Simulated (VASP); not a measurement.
# B2Se (P-62m) in VASP: notebook

B2Se is run at these levels: PBE; tasks: single point, relaxation of cell and atoms.

All numbers are computed with VASP 6.6.1; they aren't measurements. Logs are shortened: lines on timing, memory, paths and dates and some standing lists are left out, and cuts for length are marked.

### Step 1. The cell of the first run

It takes space group P-62m (No. 189, hexagonal). Conventional cell: a = 7.159 Å, b = 7.159 Å, c = 3.089 Å, α = 90.00°, β = 90.00°, γ = 120.00°. B (site symmetry m2m) has 2 B at 1.65 Å and 2 Se at 2.26 Å within 2.3 Å. B (site symmetry m2m) has 2 B at 1.65 Å and 1 Se at 2.09 Å within 2.2 Å. Within 3.1 Å of Se (site symmetry -6) lie 9 B at 2.26 to 2.98 Å and 2 Se at 3.09 Å. Within 2.8 Å of Se (site symmetry -62m) lie 3 B at 2.09 Å.

### Step 2. Single point, PBE

Contents of INCAR:

```
ALGO = Normal ; EDIFF = 1E-6
ENCUT = 500 ; GGA = PE
GGA_COMPAT = False ; ISIF = 2
ISMEAR = 0 ; LASPH = True
LCHARG = False ; LREAL = False
LWAVE = False ; NBANDS = 28
NELM = 120 ; PREC = Accurate
SIGMA = 0.1
```

Contents of KPOINTS:

```
k-points
0
Gamma
  3 3 6
```

Contents of POSCAR:

```
B2Se
1.0
    7.1589362784      0.0000000000      0.0000000000
   -3.5794681392      6.1998206811      0.0000000000
    0.0000000000      0.0000000000      3.0888028419
B Se
6 3
Direct
    0.3739567309      0.0000000000      0.0000000000
    0.6260432691      0.6260432691      0.0000000000
    0.0000000000      0.3739567309      0.0000000000
    0.2925099270      0.0000000000      0.5000000000
    0.7074900730      0.7074900730      0.5000000000
    0.0000000000      0.2925099270      0.5000000000
    0.3333333333      0.6666666667      0.0000000000
    0.6666666667      0.3333333333      0.0000000000
    0.0000000000      0.0000000000      0.5000000000
```

Potentials or basis: VASP PAW PBE potentials, release 64 (B, Se).

On the command line:

```sh
cat potpaw_PBE.64/B/POTCAR potpaw_PBE.64/Se/POTCAR > POTCAR
mpirun -np 1 vasp_std > vasp.out
```

OUTCAR:

```text
EDIFF = 1E-6
   ENCUT = 500
   GGA = PE
   ISIF = 2
   ISMEAR = 0
   LASPH = True
   LREAL = False
   NELM = 120
   PREC = Accurate

 ion  position               nearest neighbor table
   1  0.374  0.000  0.000-   4 1.65   4 1.65   7 2.26   8 2.26
   2  0.626  0.626  0.000-   5 1.65   5 1.65   8 2.26   7 2.26
   3  0.000  0.374  0.000-   6 1.65   6 1.65   8 2.26   7 2.26
   4  0.293  0.000  0.500-   1 1.65   1 1.65   9 2.09
   5  0.707  0.707  0.500-   2 1.65   2 1.65   9 2.09
   6  0.000  0.293  0.500-   3 1.65   3 1.65   9 2.09
   7  0.333  0.667  0.000-   1 2.26   3 2.26   2 2.26
   8  0.667  0.333  0.000-   3 2.26   1 2.26   2 2.26
   9  0.000  0.000  0.500-   5 2.09   6 2.09   4 2.09

  LATTYP: Found a hexagonal cell.
 ALAT       =     7.1589362784
 C/A-ratio  =     0.4314611448

  Lattice vectors:

 A1 = (   7.1589362784,   0.0000000000,   0.0000000000)
 A2 = (  -3.5794681392,   6.1998206811,   0.0000000000)
 A3 = (   0.0000000000,   0.0000000000,   3.0888028419)

Analysis of symmetry for initial positions (statically):
=====================================================================
 Subroutine PRICEL returns:
 Original cell was already a primitive cell.

 Routine SETGRP: Setting up the symmetry group for a
 hexagonal supercell.

 Subroutine GETGRP returns: Found 12 space group operations
 (whereof 12 operations were pure point group operations)
 out of a pool of 24 trial point group operations.

The static configuration has the point symmetry D_3h.

Analysis of symmetry for dynamics (positions and initial velocities):
=====================================================================
 Subroutine PRICEL returns:
 Original cell was already a primitive cell.

 Routine SETGRP: Setting up the symmetry group for a
 hexagonal supercell.

 Subroutine GETGRP returns: Found 12 space group operations
 (whereof 12 operations were pure point group operations)
 out of a pool of 24 trial point group operations.

The dynamic configuration has the point symmetry D_3h.

 Subroutine INISYM returns: Found 12 space group operations
 (whereof 12 operations are pure point group operations),
 and found     1 'primitive' translations

----------------------------------------------------------------------------------------

[... 98 lines left out ...]
   NFREE  =      0    steps in history (QN), initial steepest desc. (CG)
   ISIF   =      2    stress and relaxation
   ISYM   =      2    0-nonsym 1-usesym 2-fastsym
   POTIM  = 0.5000    time-step for ionic-motion
   TEBEG  =    0.0;   TEEND  =   0.0 temperature during run
   PSTRESS=    0.0 pullay stress
   NELECT =      36.0000    total number of electrons
   NUPDOWN=      -1.0000    fix difference up-down
   EMIN   =  10.00;   EMAX   =-10.00  energy-range for DOS
   EFERMI =   0.00;   METHOD = LEGACY
   ISMEAR =     0;   SIGMA  =   0.10  broadening in eV -4-tet -1-fermi 0-gaus
   EFERMI_NEDOS =   21; number of points for ismear=-14 and -15
   IALGO  =     38    algorithm
   IMIX   =      4    mixing-type and parameters
     AMIX     =   0.40;   BMIX     =  1.00
     AMIX_MAG =   1.60;   BMIX_MAG =  1.00
  volume/ion in A,a.u.               =      15.23       102.79
  Fermi-wavevector in a.u.,A,eV,Ry     =   1.048342  1.981079 14.953093  1.099021
  Thomas-Fermi vector in A             =   2.183260
   LORBIT       =      0    0 simple, 1 ext, 2 COOP (PROOUT), +10 PAW based schemes
   GGA     = PE    functional components
   LHFCALC =     F    Hartree Fock is set to
   AEXX    =    0.0000 exact exchange contribution
   IVDW    =     0    specifies the selected vdW correction
   LEPSILON=     F    determine dielectric tensor
   LRPA    =     F    only Hartree local field effects (RPA)
 non-spin polarized calculation
 Gauss-broadening in eV      SIGMA  =   0.10
  energy-cutoff  :      500.00
  volume of cell :      137.09
 maximum number of plane-waves:      3497
 NGX is ok and might be reduce to    54
   NGX = 27   NGY = 27   NGZ = 11

 number of electron      36.0000004 magnetization

 Free energy of the ion-electron system (eV)
  ---------------------------------------------------
  ext. energy  EPLUGINS =         0.00000000
  ---------------------------------------------------
  free energy    TOTEN  =       -44.93576739 eV

  energy without entropy =      -44.90675988  energy(sigma->0) =      -44.92126363

 E-fermi :   3.9942     XC(G=0):  -9.5281

 val. band max:        3.9584706543   @ k =   0.0000   0.0000   0.0000
 cond. band min:       4.0298766020   @ k =   0.0000   0.0000   0.1667
 fundamental gap:      0.0714059478
 Fermi energy:         3.9941701301

 k-point     1 :       0.0000    0.0000    0.0000
  band No.  band energies     occupation
      1     -11.6968      2.00000
      2     -10.8250      2.00000
      3     -10.5475      2.00000
      4      -6.8165      2.00000
      5      -6.8165      2.00000
      6      -3.3346      2.00000
[... 361 lines left out ...]
     27       9.2592      0.00000
     28       9.4071      0.00000

------------------------ aborting loop because EDIFF is reached ----------------------------------------

  FORCE on cell =-STRESS in cart. coord.  units (eV):
  Direction    XX          YY          ZZ          XY          YZ          ZX
  --------------------------------------------------------------------------------------
  -------------------------------------------------------------------------------------
  Total        0.3791554      0.3791554      0.1922098      0.0000000      0.0000000      0.0000000
  in kB        4.4310841      4.4310841      2.2463024      0.0000000      0.0000000      0.0000000
  external PRESSURE =       3.7028236 kB  Pullay stress =       0.0000000 kB

 VOLUME and BASIS-vectors are now :
 -----------------------------------------------------------------------------
  energy-cutoff  :      500.00
  volume of cell :      137.09
      direct lattice vectors                 reciprocal lattice vectors
     7.158936278  0.000000000  0.000000000     0.139685557  0.080647494  0.000000000
    -3.579468139  6.199820681  0.000000000     0.000000000  0.161294988  0.000000000
     0.000000000  0.000000000  3.088802842     0.000000000  0.000000000  0.323750026

 POSITION                                       TOTAL-FORCE (eV/Angst)
 -----------------------------------------------------------------------------------
      2.67713      0.00000      0.00000         0.018133     -0.000000     -0.000000
      2.24090      3.88136      0.00000        -0.009067     -0.015704     -0.000000
     -1.33857      2.31846      0.00000        -0.009067      0.015704      0.000000
      2.09406      0.00000      1.54440        -0.008290     -0.000000      0.000000
      2.53244      4.38631      1.54440         0.004145      0.007179     -0.000000
     -1.04703      1.81351      1.54440         0.004145     -0.007179     -0.000000
     -0.00000      4.13321      0.00000        -0.000000     -0.000000     -0.000000
      3.57947      2.06661      0.00000        -0.000000     -0.000000     -0.000000
      0.00000      0.00000      1.54440        -0.000000     -0.000000     -0.000000
 -----------------------------------------------------------------------------------
    total drift:                               -0.000002     -0.000004      0.000000

  FREE ENERGIE OF THE ION-ELECTRON SYSTEM (eV)
  ---------------------------------------------------
  free  energy   TOTEN  =       -44.9357673892 eV

  energy  without entropy=      -44.9067598780  energy(sigma->0) =      -44.92126363
```

OSZICAR:

```text
N       E                     dE             d eps       ncg     rms          rms(c)
DAV:   1     0.124516822947E+03    0.12452E+03   -0.15034E+04   672   0.108E+03
DAV:   2    -0.392601025790E+02   -0.16378E+03   -0.15659E+03   872   0.190E+02
DAV:   3    -0.502673169788E+02   -0.11007E+02   -0.10797E+02   872   0.486E+01
DAV:   4    -0.504265360245E+02   -0.15922E+00   -0.15872E+00   848   0.619E+00
DAV:   5    -0.504291743775E+02   -0.26384E-02   -0.26375E-02   856   0.774E-01    0.129E+01
DAV:   6    -0.454743374965E+02    0.49548E+01   -0.14626E+01   752   0.161E+01    0.637E+00
DAV:   7    -0.450661757364E+02    0.40816E+00   -0.23515E+00   812   0.703E+00    0.390E+00
DAV:   8    -0.449379174380E+02    0.12826E+00   -0.44686E-01   824   0.273E+00    0.127E+00
DAV:   9    -0.449341256028E+02    0.37918E-02   -0.33729E-02   844   0.103E+00    0.440E-01
DAV:  10    -0.449355254759E+02   -0.13999E-02   -0.88443E-03   780   0.421E-01    0.121E-01
DAV:  11    -0.449356536880E+02   -0.12821E-03   -0.12145E-03   864   0.190E-01    0.358E-02
DAV:  12    -0.449357207895E+02   -0.67102E-04   -0.21056E-04   764   0.721E-02    0.162E-02
DAV:  13    -0.449357616947E+02   -0.40905E-04   -0.54659E-05   804   0.331E-02    0.612E-03
DAV:  14    -0.449357669733E+02   -0.52785E-05   -0.80273E-06   820   0.128E-02    0.179E-03
DAV:  15    -0.449357673892E+02   -0.41590E-06   -0.99267E-07   584   0.463E-03
   1 F= -.44935767E+02 E0= -.44921264E+02  d E =-.290075E-01
```

stdout:

```text
POSCAR found type information on POSCAR B Se
 POSCAR found :  2 types and       9 ions
 scaLAPACK will be used
 LDA part: xc-table for (Slater+PW92), standard interpolation
 POSCAR, INCAR and KPOINTS ok, starting setup
 FFT: planning ... GRIDC
 FFT: planning ... GRID_SOFT
 FFT: planning ... GRID
 WAVECAR not read
 entering main loop
```

Wall time 82 s (1 thread of Intel Xeon 8481C, shared host); peak memory 0.25 GiB.

Results:

| Item | Value |
| --- | --- |
| Free energy | -44.9358 eV |
| Pressure | 0.4 GPa |
| Largest force | 0.018 eV/Å |
| Band gap on the k mesh | zero (bands 18 and 19 overlap by 1.01 eV) |

Forces on the atoms (eV/Å):
```
B    0.018  0.000  0.000
B   -0.009 -0.016  0.000
B   -0.009  0.016  0.000
B   -0.008  0.000  0.000
B    0.004  0.007  0.000
B    0.004 -0.007  0.000
Se   0.000  0.000  0.000
Se   0.000  0.000  0.000
Se   0.000  0.000  0.000
```

### Step 3. Relaxation of cell and atoms, PBE

This run uses another cell than the first one, of 11.26 Å³/atom.

Contents of INCAR:

```
SYSTEM = B2Se
PREC = Accurate ; ENCUT = 500
EDIFF = 1E-7 ; ISMEAR = 0
SIGMA = 0.1 ; LREAL = .FALSE.
LASPH = .TRUE. ; NELM = 120
ALGO = Normal ; ISIF = 3
LWAVE = .FALSE. ; LCHARG = .FALSE.
GGA = PE ; IBRION = 2
NSW = 90 ; EDIFFG = -0.04
GGA_COMPAT = .FALSE. ; NELMIN = 4
```

Contents of KPOINTS:

```
Automatic mesh
0
G
  3 3 6
  0 0 0
```

Contents of POSCAR:

```
B2Se
1.0
    5.8483813893      0.0000000000      0.0000000000
   -2.9241906947      5.0648468542      0.0000000000
    0.0000000000      0.0000000000      3.4202635286
B Se
6 3
Direct
    0.2560050000      0.0000000000      0.0000000000
    0.7439950000      0.7439950000      0.0000000000
    0.0000000000      0.2560050000      0.0000000000
    0.5890050000      0.0000000000      0.5000000000
    0.4109950000      0.4109950000      0.5000000000
    0.0000000000      0.5890050000      0.5000000000
    0.3333333333      0.6666666667      0.0000000000
    0.6666666667      0.3333333333      0.0000000000
    0.0000000000      0.0000000000      0.5000000000
```

Potentials or basis: VASP PAW PBE potentials, release 64 (B, Se).

On the command line:

```sh
cat potpaw_PBE.64/B/POTCAR potpaw_PBE.64/Se/POTCAR > POTCAR
mpirun -np 1 vasp_std > vasp.out
```

Run time: 21 min. Hardware: 1 thread of Intel Xeon 8481C, shared host; peak memory 0.26 GiB.

The run converged. Its results:

- Free energy: -44.9186 eV
- Relaxed volume: 15.26 Å³/atom
- Relaxed cell: a = 7.164 Å, b = 7.164 Å, c = 3.089 Å, α = 90.00°, β = 90.00°, γ = 120.00°
- Space group after relaxing (to 0.1 Å): P-62m (No. 189)
- Pressure after relaxing: 0.1 GPa
- Largest force after relaxing: 0.027 eV/Å
- Band gap on the k mesh: zero (bands 18 and 19 overlap by 1.03 eV)

Forces in eV/Å, atoms in the order of the input:
```
B   -0.027  0.000  0.000
B    0.014  0.024  0.000
B    0.014 -0.024  0.000
B   -0.007  0.000  0.000
B    0.004  0.006  0.000
B    0.004 -0.006  0.000
Se   0.000  0.000  0.000
Se   0.000  0.000  0.000
Se   0.000  0.000  0.000
```

Final structure:
```xyz
9
Lattice="7.1639 0.0000 0.0000 -3.5820 6.2041 0.0000 0.0000 0.0000 3.0891" Properties=species:S:1:pos:R:3 pbc="T T T"
B     2.6848    0.0000    0.0000
B     2.2396    3.8791    0.0000
B     5.8215    2.3251    0.0000
B    -1.4834    6.2041    1.5445
B     2.5327    4.3867    1.5445
B    -1.0493    1.8174    1.5445
Se    0.0000    4.1361    0.0000
Se    3.5820    2.0680    0.0000
Se    0.0000    0.0000    1.5445
```

Levels at points of the mesh, in eV from the Fermi level:
| k point | band 14 | band 15 | band 16 | band 17 | band 18 | band 19 | band 20 | band 21 | band 22 | band 23 |
| --- | --- | --- | --- | --- | --- | --- | --- | --- | --- | --- |
| (0.00, 0.00, 0.00) | -1.31 | -1.31 | -0.35 | -0.24 | -0.24 | -0.05 | 0.45 | 0.59 | 1.87 | 3.24 |
| (0.00, 0.00, 0.50) | -4.45 | -3.38 | -2.80 | -2.33 | -2.33 | 0.25 | 0.25 | 2.09 | 2.54 | 2.54 |

Caveat: the k points lie up to 0.34 Å⁻¹ apart in the final cell, too coarse for converged energies and pressures of a metal; the volume moved by over 15 % at a fixed basis, so the end points are rough.

The gap in the log of VASP goes by the Fermi energy; the results here count the filled bands.